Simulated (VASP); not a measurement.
# Mo (Im-3m) in VASP: single point with PBEsol

Aim: the single point of Mo with PBEsol.

Everything below comes from runs of VASP 6.6.1. Logs are shortened: lines on timing, memory, paths and dates and some standing lists are left out, and cuts for length are marked.

## Step 1: The cell of the first run

Symmetry: Im-3m, No. 229, cubic system. Conventional cell: a = 3.129 Å, b = 3.129 Å, c = 3.129 Å, α = 90.00°, β = 90.00°, γ = 90.00°. Within 3.6 Å of Mo (site symmetry m-3m) lie 14 Mo at 2.71 to 3.13 Å.

## Step 2: Single point, PBEsol

The input, INCAR:

```
SYSTEM = Mo
PREC = Accurate ; ENCUT = 500
EDIFF = 1E-6 ; ISMEAR = 0
SIGMA = 0.1 ; LREAL = .False.
LASPH = .True. ; NELM = 120
ALGO = Normal ; ISIF = 2
LWAVE = .False. ; LCHARG = .False.
GGA = PS ; NBANDS = 13
GGA_COMPAT = .False.
```

The input, KPOINTS:

```
regular mesh
0
Gamma
  18 18 18
  0 0 0
```

The input, POSCAR:

```
Mo
1.0
   -1.5647222821      1.5647222821      1.5647222821
    1.5647222821     -1.5647222821      1.5647222821
    1.5647222821      1.5647222821     -1.5647222821
Mo
1
Direct
    0.0000000000      0.0000000000      0.0000000000
```

Potentials or basis: VASP PAW PBE potentials, release 64 (Mo_sv).

Launch:

```console
$ cat potpaw_PBE.64/Mo_sv/POTCAR > POTCAR
$ mpirun -np 1 vasp_std > vasp.out
```

OUTCAR:

```text
SYSTEM = Mo
   PREC = Accurate
   ENCUT = 500
   EDIFF = 1E-6
   ISMEAR = 0
   LREAL = .False.
   LASPH = .True.
   NELM = 120
   ISIF = 2
   GGA = PS

 ion  position               nearest neighbor table
   1  0.000  0.000  0.000-

  LATTYP: Found a body centered cubic cell.
 ALAT       =     3.1294445642

  Lattice vectors:

 A1 = (  -1.5647222821,   1.5647222821,   1.5647222821)
 A2 = (   1.5647222821,  -1.5647222821,   1.5647222821)
 A3 = (   1.5647222821,   1.5647222821,  -1.5647222821)

Analysis of symmetry for initial positions (statically):
=====================================================================
 Subroutine PRICEL returns:
 Original cell was already a primitive cell.

 Routine SETGRP: Setting up the symmetry group for a
 body centered cubic supercell.

 Subroutine GETGRP returns: Found 48 space group operations
 (whereof 48 operations were pure point group operations)
 out of a pool of 48 trial point group operations.

The static configuration has the point symmetry O_h .

Analysis of symmetry for dynamics (positions and initial velocities):
=====================================================================
 Subroutine PRICEL returns:
 Original cell was already a primitive cell.

 Routine SETGRP: Setting up the symmetry group for a
 body centered cubic supercell.

 Subroutine GETGRP returns: Found 48 space group operations
 (whereof 48 operations were pure point group operations)
 out of a pool of 48 trial point group operations.

The dynamic configuration has the point symmetry O_h .

 Subroutine INISYM returns: Found 48 space group operations
 (whereof 48 operations are pure point group operations),
 and found     1 'primitive' translations

----------------------------------------------------------------------------------------

                                     Primitive cell

  volume of cell :      15.3240

  direct lattice vectors                    reciprocal lattice vectors
    -1.564722282  1.564722282  1.564722282     0.000000000  0.319545523  0.319545523
     1.564722282 -1.564722282  1.564722282     0.319545523  0.000000000  0.319545523
     1.564722282  1.564722282 -1.564722282     0.319545523  0.319545523  0.000000000

  length of vectors
     2.710178492  2.710178492  2.710178492     0.451905612  0.451905612  0.451905612

  position of ions in fractional coordinates (direct lattice)
     0.000000000  0.000000000  0.000000000

  ion indices of the primitive-cell ions
[... 81 lines left out ...]
   ISYM   =      2    0-nonsym 1-usesym 2-fastsym
   POTIM  = 0.5000    time-step for ionic-motion
   TEBEG  =    0.0;   TEEND  =   0.0 temperature during run
   PSTRESS=    0.0 pullay stress
   NELECT =      14.0000    total number of electrons
   NUPDOWN=      -1.0000    fix difference up-down
   EMIN   =  10.00;   EMAX   =-10.00  energy-range for DOS
   EFERMI =   0.00;   METHOD = LEGACY
   ISMEAR =     0;   SIGMA  =   0.10  broadening in eV -4-tet -1-fermi 0-gaus
   EFERMI_NEDOS =   21; number of points for ismear=-14 and -15
   IALGO  =     38    algorithm
   IMIX   =      4    mixing-type and parameters
     AMIX     =   0.40;   BMIX     =  1.00
     AMIX_MAG =   1.60;   BMIX_MAG =  1.00
  volume/ion in A,a.u.               =      15.32       103.41
  Fermi-wavevector in a.u.,A,eV,Ry     =   1.588523  3.001874 34.333025  2.523406
  Thomas-Fermi vector in A             =   2.687514
   LORBIT       =      0    0 simple, 1 ext, 2 COOP (PROOUT), +10 PAW based schemes
   GGA     = PS    functional components
   LHFCALC =     F    Hartree Fock is set to
   AEXX    =    0.0000 exact exchange contribution
   IVDW    =     0    specifies the selected vdW correction
   LEPSILON=     F    determine dielectric tensor
   LRPA    =     F    only Hartree local field effects (RPA)
 non-spin polarized calculation
 Gauss-broadening in eV      SIGMA  =   0.10
  energy-cutoff  :      500.00
  volume of cell :       15.32
 maximum number of plane-waves:       402
   NGX =  9   NGY =  9   NGZ =  9

 number of electron      13.9999998 magnetization

 Free energy of the ion-electron system (eV)
  ---------------------------------------------------
  ext. energy  EPLUGINS =         0.00000000
  ---------------------------------------------------
  free energy    TOTEN  =       -11.77797451 eV

  energy without entropy =      -11.77566004  energy(sigma->0) =      -11.77681728

 E-fermi :  12.8065     XC(G=0): -13.6413

 val. band max:       12.8051700988   @ k =  -0.3889   0.4444   0.2778
 cond. band min:      12.8108148321   @ k =   0.3889   0.1111  -0.0000
 fundamental gap:      0.0056447333
 Fermi energy:        12.8065460594

 k-point     1 :       0.0000    0.0000    0.0000
  band No.  band energies     occupation
      1     -48.4096      2.00000
      2     -21.6491      2.00000
      3     -21.6491      2.00000
      4     -21.6491      2.00000
      5       5.4369      2.00000
      6      11.3817      2.00000
      7      11.3817      2.00000
      8      11.3817      2.00000
      9      14.4709      0.00000
     10      14.4709      0.00000
     11      27.6242      0.00000
     12      27.6242      0.00000
     13      27.6242      0.00000
[... 354 lines left out ...]
  band No.  band energies     occupation
      1     -48.1205      2.00000
      2     -23.0579      2.00000
      3     -22.1684      2.00000
      4     -21.7277      2.00000
      5       7.7407      2.00000
      6       9.4439      2.00000
      7      12.8108      0.95186
      8      14.3871      0.00000
      9      15.5650      0.00000
     10      18.3524      0.00000
     11      24.7500      0.00000
     12      25.6532      0.00000
     13      30.0105      0.00000

 [... further k-points ...]

------------------------ aborting loop because EDIFF is reached ----------------------------------------

  FORCE on cell =-STRESS in cart. coord.  units (eV):
  Direction    XX          YY          ZZ          XY          YZ          ZX
  --------------------------------------------------------------------------------------
  -------------------------------------------------------------------------------------
  Total        0.0521197      0.0521197      0.0521197     -0.0000000      0.0000000      0.0000000
  in kB        5.4493032      5.4493032      5.4493032     -0.0000000      0.0000000      0.0000000
  external PRESSURE =       5.4493032 kB  Pullay stress =       0.0000000 kB

 VOLUME and BASIS-vectors are now :
 -----------------------------------------------------------------------------
  energy-cutoff  :      500.00
  volume of cell :       15.32
      direct lattice vectors                 reciprocal lattice vectors
    -1.564722282  1.564722282  1.564722282     0.000000000  0.319545523  0.319545523
     1.564722282 -1.564722282  1.564722282     0.319545523  0.000000000  0.319545523
     1.564722282  1.564722282 -1.564722282     0.319545523  0.319545523  0.000000000

 POSITION                                       TOTAL-FORCE (eV/Angst)
 -----------------------------------------------------------------------------------
      0.00000      0.00000      0.00000         0.000000      0.000000      0.000000
 -----------------------------------------------------------------------------------
    total drift:                                0.000000     -0.000000      0.000000

  FREE ENERGIE OF THE ION-ELECTRON SYSTEM (eV)
  ---------------------------------------------------
  free  energy   TOTEN  =       -11.7779745093 eV

  energy  without entropy=      -11.7756600414  energy(sigma->0) =      -11.77681728
```

stdout:

```text
POSCAR found type information on POSCAR Mo
 POSCAR found :  1 types and       1 ions
 scaLAPACK will be used
 -----------------------------------------------------------------------------
|                                                                             |
|                                                                             |
|     You enforced a specific xc type in the INCAR file but a different       |
|     I HOPE YOU KNOW WHAT YOU ARE DOING!                                     |
|                                                                             |
 -----------------------------------------------------------------------------

 LDA part: xc-table for (Slater+PW92), standard interpolation
 POSCAR, INCAR and KPOINTS ok, starting setup
 FFT: planning ... GRIDC
 FFT: planning ... GRID_SOFT
 FFT: planning ... GRID
 WAVECAR not read
 entering main loop
```

It took 22 s on 1 thread of Intel Xeon (Emerald Rapids), shared host; peak memory 0.15 GiB.

Results:

* Free energy: -11.7780 eV
* Pressure: 0.5 GPa
* Band gap on the k mesh: zero (bands 7 and 8 overlap by 5.53 eV)

Caveat: the PAW data sets were made with another functional, which shifts forces and pressure a little.
